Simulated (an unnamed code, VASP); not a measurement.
AuSF4 in VASP and in the unnamed code

INCAR

```
PREC = Accurate
ENCUT = 520
EDIFF = 1E-6
ISMEAR = 0
SIGMA = 0.1
LREAL = False
LASPH = True
NELM = 150
ALGO = Normal
ISIF = 2
LWAVE = False
LCHARG = False
ISPIN = 2
MAGMOM = -0.21 0 0.38 0.38 0.38 0.38
LORBIT = 11
LMAXMIX = 4
GGA = PE
NBANDS = 36
```

KPOINTS

```
regular mesh
0
Gamma
  10 10 10
```

POSCAR

```
AuSF4
1.0
    0.0000000000      3.2891959578      3.2891959578
    3.2891959578      0.0000000000      3.2891959578
    3.2891959578      3.2891959578      0.0000000000
S Au F
1 1 4
Direct
    0.0000000000      0.0000000000      0.0000000000
    0.2500000000      0.2500000000      0.2500000000
    0.6243188540      0.6243188540      0.1270434381
    0.6243188540      0.1270434381      0.6243188540
    0.1270434381      0.6243188540      0.6243188540
    0.6243188540      0.6243188540      0.6243188540
```

Input for the unnamed code:

```yaml
crystal:
  lattice:
    - [0.0, 3.2891959578, 3.2891959578]
    - [3.2891959578, 0.0, 3.2891959578]
    - [3.2891959578, 3.2891959578, 0.0]
  atoms:
    - { symbol: S, position: [0.0, 0.0, 0.0], spin: -0.21 }
    - { symbol: Au, position: [0.25, 0.25, 0.25] }
    - { symbol: F, position: [0.624318854, 0.624318854, 0.1270434381], spin: 0.38 }
    - { symbol: F, position: [0.624318854, 0.1270434381, 0.624318854], spin: 0.38 }
    - { symbol: F, position: [0.1270434381, 0.624318854, 0.624318854], spin: 0.38 }
    - { symbol: F, position: [0.624318854, 0.624318854, 0.624318854], spin: 0.38 }
basis:
  ecutwfc: 420
kpoints:
  mp_grid: { grid: [10, 10, 10] }
  band_path:
    path:
      - [[0.0, 0.0, 0.0], [-0.5, -0.5, 0.0], [-0.375, -0.375, 0.25]]
      - [[-0.375, 0.0, 0.375], [0.0, 0.0, 0.0], [0.0, 0.0, 0.5], [-0.5, -0.25, 0.25], [-0.5, -0.5, 0.0]]
    npoints: 14
hamiltonian:
  xc: pbe
scf:
  occupations: { method: gaussian, width: 0.1 }
  n_extra_bands: 15
output:
  forces: true
  stress: true
  eigenvalues: true
  populations: true
  dos: { projected: true, de: 0.02, nscf_kmesh: { grid: [12, 12, 12] } }
  bader: true
  write_density: true
  write_potential: true
  elf: true
  volumetric_format: npy
magnetization:
  spin_polarized: true
checkpoint:
  read: start.run
  write: ck
  compress: false
  write_wavefunctions: false
  write_every: 100000
```

Alike in both runs: task single point; functional PBE; k mesh 10 × 10 × 10; occupations gaussian, width 0.1 eV; collinear spin.

|  | VASP | unnamed code |
| --- | --- | --- |
| version | VASP 6.6.1 | unnamed code |
| potentials or method | VASP PAW PBE potentials, release 64 (S, Au, F) | scalar-relativistic, plane waves, PAW |
| plane-wave cutoff (eV) | 520 | 420 |
| valence electrons in the cell | 45 | 53 |

The unnamed code gave:

* gap on the k mesh at the Fermi level (eV): none
* pressure (GPa): 0.0
* net moment per atom (μB): 0.18
* size of the moment on the site where the two differ most (μB): 0.19

**Question.** What did VASP give for the same quantities?

**Answer.** gap on the k mesh at the Fermi level (eV): none; pressure (GPa): -0.4; net moment per atom (μB): 0.18; size of the moment on the site where the two differ most (μB): 0.17.

Site moments also hang on the region over which each program counts them. A gap of «none» marks a metal or a gap that the smearing closes. VASP's potentials hold 45 valence electrons a cell and the unnamed code's 53, so a difference there can come from the potentials and not from the codes. The unnamed code's warnings: stability check not made.

Spin-orbit coupling is off throughout.

How long it took:

|  | VASP | unnamed code |
| --- | --- | --- |
| wall time | not given | 75 s |
| run on | 1 core | 1 thread |
| processor | Intel Xeon Platinum 8259CL (Skylake/Cascade Lake) | Intel Xeon Platinum 8488C (Sapphire Rapids) |
| launch command | `mpirun -np 1 vasp_std > vasp.out` | `dft run input.yaml --threads 1 --pin off --max-ram 2048MiB --backend cpu --events-out ev --progress --plain --runs-dir out` |

Each run was timed once on a host shared with other jobs, which can slow it. A run may also have computed things that aren't shown. The unnamed code was a development build.
